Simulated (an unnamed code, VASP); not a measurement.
**Two plane-wave programs on Ti3Al**

```
Ti Al
1.0
     2.91463    0.00000    0.00000
    -1.45732    2.52414    0.00000
     0.00000    0.00000    9.18315
Ti Al
3 1
Direct
  0.66667 0.33333 0.00000
  0.33333 0.66667 0.75045
  0.33333 0.66667 0.24955
  0.66667 0.33333 0.50000
```

Alike in both runs: functional r2SCAN; dispersion rVV10; k mesh 18 × 18 × 6; occupations gaussian, width 0.1 eV; no spin polarisation.

The unnamed code relaxed the structure, and its values are those at the end. VASP's run is a single point on that final structure, the one shown.

|  | VASP | unnamed code |
| --- | --- | --- |
| version | VASP 6.6.1 | unnamed code |
| potentials or method | VASP PAW PBE potentials, release 64 (Ti_sv, Al) | scalar-relativistic, plane waves, PAW |
| plane-wave cutoff (eV) | 520 | 500 |
| valence electrons in the cell | 39 | 39 |

|  | VASP | unnamed code | unnamed code less VASP |
| --- | --- | --- | --- |
| gap on the k mesh at the Fermi level (eV) | none | none | - |
| pressure (GPa) | 0.3 | 0.0 | -0.26 |
| rms of the force components (eV/Å) | 0.006 | 0.000 | -0.0061 |

VASP's potentials were made for PBE, not for r2SCAN. A gap of «none» marks a metal or a gap that the smearing closes.

Time and hardware:

- unnamed code: 158 s of wall time on 2 threads of an Intel Xeon Platinum 8259CL (Skylake/Cascade Lake), started by `dft run input.yaml --threads 2 --pin off --max-ram 5120MiB --backend cpu --events-out ev --progress --plain --runs-dir out`.

Each run was timed once on a host shared with other jobs, which can slow it. The unnamed code's time covers its whole relaxation, of 5 steps. The unnamed code was a development build.
